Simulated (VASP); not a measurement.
B4Rh: single point with PBE

The system is B4Rh.

```
CELL_PARAMETERS angstrom
3.48986 0.00000 0.00000
0.00000 3.48986 0.00000
0.00000 0.00000 3.48986
ATOMIC_POSITIONS crystal
B 0.50000 0.00000 0.00000
B 0.00000 0.50000 0.00000
B 0.00000 0.00000 0.50000
B 0.00000 0.00000 0.00000
Rh 0.50000 0.50000 0.50000
```

The cell was generated, and may not be a known phase.

| Item | Value |
| --- | --- |
| Program | VASP 6.6.1 |
| Task | single point |
| Functional | PBE |
| Potentials or basis | VASP PAW PBE potentials, release 64 (B, Rh_pv) |
| Cutoff | 500 eV |
| k mesh | 6 × 6 × 6 |
| Occupations | gaussian, width 0.1 eV |
| Spin | no spin polarisation |
| Dipole correction | no |
| Further INCAR settings | ALGO = Normal; EDIFF = 1e-06; NBANDS = 22 |

* Pressure: 0.3 GPa
* Band gap on the k mesh: zero (an odd number of electrons rules out a gap without spin polarisation)

Levels at points of the mesh, in eV from the Fermi level:
```csv
k point,band 10,band 11,band 12,band 13,band 14,band 15,band 16,band 17
"(0.00, 0.00, 0.00)",-2.35,-2.35,-2.35,-0.11,1.28,1.28,2.78,2.78
"(0.50, 0.00, 0.00)",-1.86,-1.85,-1.71,-1.71,-0.65,-0.35,-0.35,1.72
"(0.50, 0.50, 0.00)",-4.24,-3.05,-1.77,-1.05,1.64,1.64,1.86,4.12
"(0.50, 0.50, 0.50)",-5.06,-1.54,-1.54,-0.51,-0.51,-0.51,2.71,5.14
```

It took 33 s on 1 thread of Intel Xeon 8259CL (shared host), peak memory 0.16 GiB.

Caveat: an odd number of electrons without spin polarisation forces a metal; a magnetic or distorted state may lie lower.
